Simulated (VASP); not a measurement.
# Ta2B2C3 (C2/m) in VASP: single point with PBE

Aim: the single point of Ta2B2C3 with PBE.

All numbers are computed with VASP 6.6.1; they aren't measurements. Logs are shortened: lines on timing, memory, paths and dates and some standing lists are left out, and cuts for length are marked.

### Step 1. The cell of the first run

Symmetry: C2/m, No. 12, monoclinic system. Conventional cell: a = 8.132 Å, b = 2.875 Å, c = 6.382 Å, α = 90.00°, β = 106.37°, γ = 90.00°. Ta (site symmetry m) has 6 C at 2.10 to 2.51 Å and 5 B at 2.48 to 2.63 Å and 2 Ta at 2.88 Å within 2.9 Å. B (site symmetry m) has 2 C at 1.57 Å and 1 B at 1.73 Å within 2.1 Å. C (site symmetry 2/m) has 4 Ta at 2.10 Å and 4 C at 2.88 to 2.91 Å and 2 B at 2.91 Å within 3.0 Å. Within 2.1 Å of C (site symmetry m) lie 2 B at 1.57 Å.

The cell was generated, and may not be a known phase.

### Step 2. Single point, PBE

The input, INCAR:

```
SYSTEM = Ta2B2C3
PREC     = Accurate       ! precision mode
ENCUT    = 600            ! plane-wave cutoff, eV
EDIFF    = 1E-6           ! SCF threshold, eV
ISMEAR   = 0              ! smearing method
SIGMA    = 0.1            ! smearing width, eV
LREAL    = .False.        ! projectors in reciprocal space
LASPH    = .True.         ! aspherical terms in the spheres
NELM     = 120            ! most SCF steps
ALGO     = Normal         ! electronic algorithm
ISIF     = 2              ! what is computed and relaxed
LWAVE    = .False.        ! write WAVECAR
LCHARG   = .False.        ! write CHGCAR
GGA      = PE             ! functional
NBANDS   = 29             ! bands
GGA_COMPAT= .False.
```

The input, KPOINTS:

```
Automatic mesh
0
Gamma
  12 12 6
  0 0 0
```

The input, POSCAR:

```
Ta2B2C3
1.0
    4.0662024570     -1.4376117776     -0.0073807049
    4.0662024570      1.4376117776     -0.0073807049
   -1.7875594140      0.0000000000      6.1261226716
Ta B C
2 2 3
Direct
    0.5850393979      0.5850393979      0.7468572038
    0.4149606021      0.4149606021      0.2531427962
    0.0993662943      0.0993662943      0.0961859095
    0.9006337057      0.9006337057      0.9038140905
    0.0000000000      0.0000000000      0.5000000000
    0.3237032098      0.3237032098      0.8425314460
    0.6762967902      0.6762967902      0.1574685540
```

Potentials or basis: VASP PAW PBE potentials, release 64 (Ta_pv, B, C).

Run with:

```bash
cat potpaw_PBE.64/Ta_pv/POTCAR potpaw_PBE.64/B/POTCAR potpaw_PBE.64/C/POTCAR > POTCAR
mpirun -np 1 vasp_std > vasp.out
```

OUTCAR:

```text
SYSTEM = Ta2B2C3
   PREC = Accurate
   ENCUT = 600
   EDIFF = 1E-6
   ISMEAR = 0
   LREAL = .False.
   LASPH = .True.
   NELM = 120
   ISIF = 2
   GGA = PE

 ion  position               nearest neighbor table
   1  0.585  0.585  0.747-   5 2.10   5 2.10   6 2.35   6 2.35   6 2.37   4 2.48   4 2.48   4 2.48
                             7 2.51   3 2.63   3 2.63   2 3.06
   2  0.415  0.415  0.253-   5 2.10   5 2.10   7 2.35   7 2.35   7 2.37   3 2.48   3 2.48   3 2.48
                             6 2.51   4 2.63   4 2.63   1 3.06
   3  0.099  0.099  0.096-   7 1.57   7 1.57   4 1.73   2 2.48   2 2.48   2 2.48   1 2.63   1 2.63

   4  0.901  0.901  0.904-   6 1.57   6 1.57   3 1.73   1 2.48   1 2.48   1 2.48   2 2.63   2 2.63

   5  0.000  0.000  0.500-   1 2.10   1 2.10   2 2.10   2 2.10
   6  0.324  0.324  0.843-   4 1.57   4 1.57   1 2.35   1 2.35   1 2.37   2 2.51
   7  0.676  0.676  0.157-   3 1.57   3 1.57   2 2.35   2 2.35   2 2.37   1 2.51

  LATTYP: Found a base centered monoclinic cell.
 ALAT       =     8.1324183110
 B/A-ratio  =     0.3535508683
 C/A-ratio  =     0.7847105498
 COS(beta)  =    -0.2818537286

  Lattice vectors:

 A1 = (   4.0662024570,  -1.4376117776,  -0.0073807049)
 A2 = (   4.0662024570,   1.4376117776,  -0.0073807049)
 A3 = (  -1.7875594140,   0.0000000000,   6.1261226716)

Analysis of symmetry for initial positions (statically):
=====================================================================
 Subroutine PRICEL returns:
 Original cell was already a primitive cell.

 Routine SETGRP: Setting up the symmetry group for a
 base centered monoclinic supercell.

 Subroutine GETGRP returns: Found  4 space group operations
 (whereof  4 operations were pure point group operations)
 out of a pool of  4 trial point group operations.

The static configuration has the point symmetry C_2h.

Analysis of symmetry for dynamics (positions and initial velocities):
=====================================================================
 Subroutine PRICEL returns:
 Original cell was already a primitive cell.

 Routine SETGRP: Setting up the symmetry group for a
 base centered monoclinic supercell.

 Subroutine GETGRP returns: Found  4 space group operations
 (whereof  4 operations were pure point group operations)
 out of a pool of  4 trial point group operations.

The dynamic configuration has the point symmetry C_2h.

 Subroutine INISYM returns: Found  4 space group operations
 (whereof  4 operations are pure point group operations),
 and found     1 'primitive' translations

----------------------------------------------------------------------------------------

                                     Primitive cell

  volume of cell :      71.5840

  direct lattice vectors                    reciprocal lattice vectors
     4.066202457 -1.437611778 -0.007380705     0.123030018 -0.347799043  0.035899292
     4.066202457  1.437611778 -0.007380705     0.123030018  0.347799043  0.035899292
    -1.787559414  0.000000000  6.126122672     0.000296451  0.000000000  0.163321889

  length of vectors
     4.312862683  4.312862683  6.381594444     0.370660652  0.370660652  0.163322158

  position of ions in fractional coordinates (direct lattice)
     0.585039398  0.585039398  0.746857204
     0.414960602  0.414960602  0.253142796
     0.099366294  0.099366294  0.096185910
     0.900633706  0.900633706  0.903814090
     0.000000000  0.000000000  0.500000000
     0.323703210  0.323703210  0.842531446
     0.676296790  0.676296790  0.157468554

  ion indices of the primitive-cell ions
   primitive index   ion index
                 1           1
                 2           2
                 3           3
                 4           4
                 5           5
                 6           6
                 7           7

----------------------------------------------------------------------------------------

 KPOINTS: Automatic mesh

Automatic generation of k-mesh.
 Grid dimensions read from file:
 generate k-points for:   12   12    6

 Generating k-lattice:

  Cartesian coordinates                     Fractional coordinates (reciprocal lattice)
     0.010252502 -0.028983254  0.002991608     0.083333333 -0.000000000  0.000000000
     0.010252502  0.028983254  0.002991608    -0.000000000  0.083333333  0.000000000
     0.000049409  0.000000000  0.027220315     0.000000000  0.000000000  0.166666667

  Length of vectors
     0.030888388  0.030888388  0.027220360

  Shift w.r.t. Gamma in fractional coordinates (k-lattice)
     0.000000000  0.000000000  0.000000000

 Subroutine IBZKPT returns following result:
 ===========================================

 Found    242 irreducible k-points:

 Following reciprocal coordinates:
            Coordinates               Weight
  0.000000  0.000000  0.000000      1.000000
  0.083333  0.000000  0.000000      4.000000
  0.166667  0.000000 -0.000000      4.000000
  0.250000  0.000000 -0.000000      4.000000
  0.333333 -0.000000 -0.000000      4.000000
  0.416667  0.000000 -0.000000      4.000000
[... 16 lines left out ...]
  0.500000  0.166667  0.000000      4.000000
 -0.416667  0.166667  0.000000      4.000000
 [... further k-points ...]
   k-points           NKPTS =    242   k-points in BZ     NKDIM =    242   number of bands    NBANDS=     29
   number of dos      NEDOS =    301   number of ions     NIONS =      7
   total plane-waves  NPLWV =  69984
   dimension x,y,z NGX =    36 NGY =   36 NGZ =   54
   dimension x,y,z NGXF=    72 NGYF=   72 NGZF=  108
   ions per type =               2   2   3
   NGX,Y,Z   is equivalent  to a cutoff of  13.88, 13.88, 14.07 a.u.
   NGXF,Y,Z  is equivalent  to a cutoff of  27.75, 27.75, 28.13 a.u.
 SYSTEM =  Ta2B2C3
   PREC   = accura    normal or accurate (medium, high low for compatibility)
   ISTART =      0    job   : 0-new  1-cont  2-samecut
   ICHARG =      2    charge: 1-file 2-atom 10-const
   ISPIN  =      1    spin polarized calculation?
   LNONCOLLINEAR =      F non collinear calculations
   LSORBIT =      F    spin-orbit coupling
   LASPH  =      T    aspherical Exc in radial PAW
   ENCUT  =  600.0 eV  44.10 Ry    6.64 a.u.   8.61  8.61 12.75*2*pi/ulx,y,z
   NELM   =    120;   NELMIN=  2; NELMDL= -5     # of ELM steps
   EDIFF  = 0.1E-05   stopping-criterion for ELM
   LREAL  =      F    real-space projection
   EDIFFG = 0.1E-04   stopping-criterion for IOM
   NSW    =      0    number of steps for IOM
   IBRION =     -1    ionic relax: 0-MD 1-quasi-New 2-CG
   NFREE  =      0    steps in history (QN), initial steepest desc. (CG)
   ISIF   =      2    stress and relaxation
   ISYM   =      2    0-nonsym 1-usesym 2-fastsym
   POTIM  = 0.5000    time-step for ionic-motion
   TEBEG  =    0.0;   TEEND  =   0.0 temperature during run
   PSTRESS=    0.0 pullay stress
   NELECT =      40.0000    total number of electrons
   NUPDOWN=      -1.0000    fix difference up-down
   EMIN   =  10.00;   EMAX   =-10.00  energy-range for DOS
   EFERMI =   0.00;   METHOD = LEGACY
   ISMEAR =     0;   SIGMA  =   0.10  broadening in eV -4-tet -1-fermi 0-gaus
   EFERMI_NEDOS =   21; number of points for ismear=-14 and -15
   IALGO  =     38    algorithm
   IMIX   =      4    mixing-type and parameters
     AMIX     =   0.40;   BMIX     =  1.00
     AMIX_MAG =   1.60;   BMIX_MAG =  1.00
  volume/ion in A,a.u.               =      10.23        69.01
  Fermi-wavevector in a.u.,A,eV,Ry     =   1.348412  2.548130 24.738332  1.818216
  Thomas-Fermi vector in A             =   2.476083
   LORBIT       =      0    0 simple, 1 ext, 2 COOP (PROOUT), +10 PAW based schemes
   GGA     = PE    functional components
   LHFCALC =     F    Hartree Fock is set to
   AEXX    =    0.0000 exact exchange contribution
   IVDW    =     0    specifies the selected vdW correction
   LEPSILON=     F    determine dielectric tensor
   LRPA    =     F    only Hartree local field effects (RPA)
 non-spin polarized calculation
 Gauss-broadening in eV      SIGMA  =   0.10
  energy-cutoff  :      600.00
  volume of cell :       71.58
 maximum number of plane-waves:      2408
   NGX = 17   NGY = 17   NGZ = 25

 number of electron      40.0000002 magnetization

 Free energy of the ion-electron system (eV)
  ---------------------------------------------------
  ext. energy  EPLUGINS =         0.00000000
  ---------------------------------------------------
  free energy    TOTEN  =       -65.01629803 eV

  energy without entropy =      -65.01142264  energy(sigma->0) =      -65.01386033

 E-fermi :   6.8239     XC(G=0): -12.0921

 val. band max:        6.8236297803   @ k =   0.5000   0.0000   0.1667
 cond. band min:       6.8248214518   @ k =   0.4167   0.0000   0.3333
 fundamental gap:      0.0011916715
 Fermi energy:         6.8238986796

 k-point     1 :       0.0000    0.0000    0.0000
  band No.  band energies     occupation
      1     -28.6897      2.00000
      2     -28.6644      2.00000
      3     -28.6531      2.00000
      4     -28.3749      2.00000
      5     -27.9827      2.00000
      6     -27.9517      2.00000
[... 21 lines left out ...]
     28      11.7378      0.00000
     29      12.0414      0.00000

 k-point     2 :       0.0833    0.0000    0.0000
  band No.  band energies     occupation
      1     -28.6815      2.00000
      2     -28.6585      2.00000
      3     -28.6466      2.00000
      4     -28.3692      2.00000
      5     -28.0419      2.00000
      6     -28.0095      2.00000
[... 21 lines left out ...]
     28      11.8367      0.00000
     29      12.1773      0.00000

 k-point     3 :       0.1667    0.0000   -0.0000
  band No.  band energies     occupation
      1     -28.6595      2.00000
      2     -28.6426      2.00000
      3     -28.6277      2.00000
      4     -28.3539      2.00000
      5     -28.2006      2.00000
      6     -28.1645      2.00000
[... 21 lines left out ...]
     28      12.1054      0.00000
     29      12.5588      0.00000

 k-point     4 :       0.2500    0.0000   -0.0000
  band No.  band energies     occupation
      1     -28.6319      2.00000
      2     -28.6212      2.00000
      3     -28.5990      2.00000
      4     -28.4116      2.00000
      5     -28.3763      2.00000
      6     -28.3265      2.00000
[... 21 lines left out ...]
     28      12.1560      0.00000
     29      13.1787      0.00000

 k-point     5 :       0.3333   -0.0000   -0.0000
  band No.  band energies     occupation
      1     -28.6206      2.00000
      2     -28.6062      2.00000
      3     -28.5967      2.00000
      4     -28.5750      2.00000
      5     -28.5631      2.00000
      6     -28.3086      2.00000
[... 21 lines left out ...]
     28      12.2488      0.00000
     29      13.0701      0.00000
[... 510 lines left out ...]
     28      11.9284      0.00000
     29      12.5895      0.00000

 k-point    22 :       0.4167    0.1667    0.0000
  band No.  band energies     occupation
      1     -28.6383      2.00000
      2     -28.6310      2.00000
      3     -28.5897      2.00000
      4     -28.4128      2.00000
      5     -28.3732      2.00000
      6     -28.3426      2.00000
[... 21 lines left out ...]
     28      12.1767      0.00000
     29      13.1464      0.00000

 k-point    23 :       0.5000    0.1667    0.0000
  band No.  band energies     occupation
      1     -28.6255      2.00000
      2     -28.6121      2.00000
      3     -28.6039      2.00000
      4     -28.5730      2.00000
      5     -28.5513      2.00000
      6     -28.3198      2.00000
[... 21 lines left out ...]
     28      12.0743      0.00000
     29      13.3753      0.00000

 k-point    24 :      -0.4167    0.1667    0.0000
  band No.  band energies     occupation
      1     -28.7630      2.00000
      2     -28.7162      2.00000
      3     -28.5911      2.00000
      4     -28.5875      2.00000
      5     -28.5355      2.00000
      6     -28.2988      2.00000
[... 21 lines left out ...]
     28      12.0860      0.00000
     29      13.3803      0.00000

 [... further k-points ...]

------------------------ aborting loop because EDIFF is reached ----------------------------------------

  FORCE on cell =-STRESS in cart. coord.  units (eV):
  Direction    XX          YY          ZZ          XY          YZ          ZX
  --------------------------------------------------------------------------------------
  -------------------------------------------------------------------------------------
  Total        0.1191217      0.2045417      0.1801641      0.0000000      0.0000000      0.0141922
  in kB        2.6661530      4.5780046      4.0323902      0.0000000      0.0000000      0.3176466
  external PRESSURE =       3.7588493 kB  Pullay stress =       0.0000000 kB

 VOLUME and BASIS-vectors are now :
 -----------------------------------------------------------------------------
  energy-cutoff  :      600.00
  volume of cell :       71.58
      direct lattice vectors                 reciprocal lattice vectors
     4.066202457 -1.437611778 -0.007380705     0.123030018 -0.347799043  0.035899292
     4.066202457  1.437611778 -0.007380705     0.123030018  0.347799043  0.035899292
    -1.787559414  0.000000000  6.126122672     0.000296451  0.000000000  0.163321889

 POSITION                                       TOTAL-FORCE (eV/Angst)
 -----------------------------------------------------------------------------------
      3.42273      0.00000      4.56670        -0.003629     -0.000000     -0.004137
      2.92212      0.00000      1.54466         0.003629     -0.000000      0.004137
      0.63615      0.00000      0.58778        -0.000090     -0.000000     -0.000277
      5.70870      0.00000      5.52358         0.000090     -0.000000      0.000277
     -0.89378      0.00000      3.06306         0.000000      0.000000      0.000000
      1.12641      0.00000      5.15667         0.009416     -0.000000     -0.003305
      5.21843      0.00000      0.95469        -0.009416     -0.000000      0.003305
 -----------------------------------------------------------------------------------
    total drift:                               -0.000000      0.000000      0.000000

  FREE ENERGIE OF THE ION-ELECTRON SYSTEM (eV)
  ---------------------------------------------------
  free  energy   TOTEN  =       -65.0162980295 eV

  energy  without entropy=      -65.0114226365  energy(sigma->0) =      -65.01386033
```

Wall time 21 min (1 thread of Oxide Virtual Turin-like, shared host); peak memory 0.62 GiB.

What came out:

- Free energy: -65.0163 eV
- Pressure: 0.4 GPa
- Largest force: 0.010 eV/Å
- Band gap on the k mesh: zero (bands 20 and 21 overlap by 1.17 eV)

Forces on the atoms (eV/Å):
```
Ta  -0.004  0.000 -0.004
Ta   0.004  0.000  0.004
B    0.000  0.000  0.000
B    0.000  0.000  0.000
C    0.000  0.000  0.000
C    0.009  0.000 -0.003
C   -0.009  0.000  0.003
```

Stress tensor (GPa, compression positive):
```
0.27 0.00 0.03
0.00 0.46 0.00
0.03 0.00 0.40
```

Caveat: spin-orbit coupling is left out, which moves the levels of the heavy elements.
